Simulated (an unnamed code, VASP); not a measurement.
## Y2Ge3 in VASP and in the unnamed code

Contents of POSCAR:

```
Y2Ge3
1.0
    4.3924264328      0.0000000000      0.0000000000
   -2.1962132164      3.8039528751      0.0000000000
    0.0000000000      0.0000000000      7.1072950000
Y Ge
2 3
Direct
    0.0000000000      0.0000000000      0.2700710000
    0.0000000000      0.0000000000      0.7299290000
    0.6666666667      0.3333333333      0.0000000000
    0.6666666667      0.3333333333      0.5000000000
    0.3333333333      0.6666666667      0.0000000000
```

INCAR.step1

```
SYSTEM = Y2Ge3
PREC     = Accurate       ! precision mode
ENCUT    = 520            ! plane-wave cutoff, eV
ISMEAR   = -1             ! smearing method
SIGMA    = 0.05           ! smearing width, eV
LREAL    = .FALSE.        ! projectors in reciprocal space
LASPH    = .TRUE.         ! aspherical terms in the spheres
NELM     = 150            ! most SCF steps
LMAXMIX  = 4              ! l up to which the mixer works
LDAU     = .TRUE.         ! DFT+U
LDAUTYPE = 2            
LDAUL    = 2 -1           ! shell
LDAUU    = 1 0            ! U, eV
LDAUJ    = 0 0          
NBANDS   = 40             ! bands
GGA      = PE             ! functional
ALGO     = Normal         ! electronic algorithm
EDIFF    = 1E-4           ! SCF threshold, eV
LWAVE    = .TRUE.         ! write WAVECAR
LCHARG   = .FALSE.        ! write CHGCAR
```

File INCAR.step2:

```
SYSTEM = Y2Ge3
PREC     = Accurate       ! precision mode
ENCUT    = 520            ! plane-wave cutoff, eV
EDIFF    = 1E-6           ! SCF threshold, eV
ISMEAR   = -1             ! smearing method
SIGMA    = 0.05           ! smearing width, eV
LREAL    = .FALSE.        ! projectors in reciprocal space
LASPH    = .TRUE.         ! aspherical terms in the spheres
NELM     = 150            ! most SCF steps
ALGO     = Normal         ! electronic algorithm
ISIF     = 2              ! what is computed and relaxed
LWAVE    = .FALSE.        ! write WAVECAR
LCHARG   = .FALSE.        ! write CHGCAR
LMAXMIX  = 4              ! l up to which the mixer works
LDAU     = .TRUE.         ! DFT+U
LDAUTYPE = 2            
LDAUL    = 2 -1           ! shell
LDAUU    = 1 0            ! U, eV
LDAUJ    = 0 0          
LDAUPRINT= 1            
METAGGA  = R2SCAN         ! meta-GGA
LMIXTAU  = .TRUE.       
NBANDS   = 40             ! bands
ISTART   = 1
```

File KPOINTS:

```
regular mesh
0
G
  7 7 4
  0 0 0
```

input.yaml

```yaml
crystal:
  lattice:
    - [4.3924264328, 0.0, 0.0]
    - [-2.1962132164, 3.8039528751, 0.0]
    - [0.0, 0.0, 7.107295]
  atoms:
    - { symbol: "Y", position: [0.0, 0.0, 0.270071] }
    - { symbol: "Y", position: [0.0, 0.0, 0.729929] }
    - { symbol: Ge, position: [0.6666666667, 0.3333333333, 0.0] }
    - { symbol: Ge, position: [0.6666666667, 0.3333333333, 0.5] }
    - { symbol: Ge, position: [0.3333333333, 0.6666666667, 0.0] }
hamiltonian:
  xc: r2scan
  pseudopotentials: { kind: paw }
  hubbard: { sites: [{ species: "Y", l: d, u_eff: 1.0 }] }
kpoints:
  mp_grid: { grid: [7, 7, 4] }
scf:
  occupations: { method: fermi_dirac, width: 0.05 }
  n_extra_bands: 12
output:
  forces: true
  stress: true
  eigenvalues: true
  dos: { projected: true, de: 0.05, nscf_kmesh: { grid: [11, 11, 6] } }
  write_density: true
  write_potential: true
  elf: true
  volumetric_format: npy
```

Alike in both runs: functional r2SCAN; k mesh 7 × 7 × 4; occupations fermi-dirac, width 0.05 eV; no spin polarisation; Hubbard terms Y d U = 1.0 eV.

```csv
,VASP,unnamed code
version,VASP 6.6.1,unnamed code
potentials or method,"VASP PAW PBE potentials, release 64 (Y_sv, Ge_d)",unnamed-code PAW
plane-wave cutoff (eV),520,500
valence electrons in the cell,64,64
task,single point,projected density of states
```

```tsv
	VASP	unnamed code	unnamed code less VASP
gap on the k mesh at the Fermi level (eV)	none	none	-
pressure (GPa)	0.6	0.7	+0.09
traceless stress, the component that is largest in VASP (GPa)	0.73	0.75	+0.020
rms of the force components (eV/Å)	0.060	0.039	-0.0209
```

VASP's potentials were made for PBE, not for r2SCAN. The programs project onto different local orbitals, so the same U acts differently, and such runs can settle in different states. Atom by atom the forces differ by 0.021 eV/Å (rms over components). A gap of «none» marks a metal or a gap that the smearing closes.

How long it took:

- unnamed code: 41 s of wall time on 2 threads of an Arm Neoverse V2, started by `dft run input.yaml --threads 2 --pin off --max-ram 5632MiB --backend cpu --events-out ev --progress --plain --runs-dir out`.

Each time is that of a single run on a shared host, so it is rough. A run may also have computed things that aren't shown. The unnamed code was a development build.
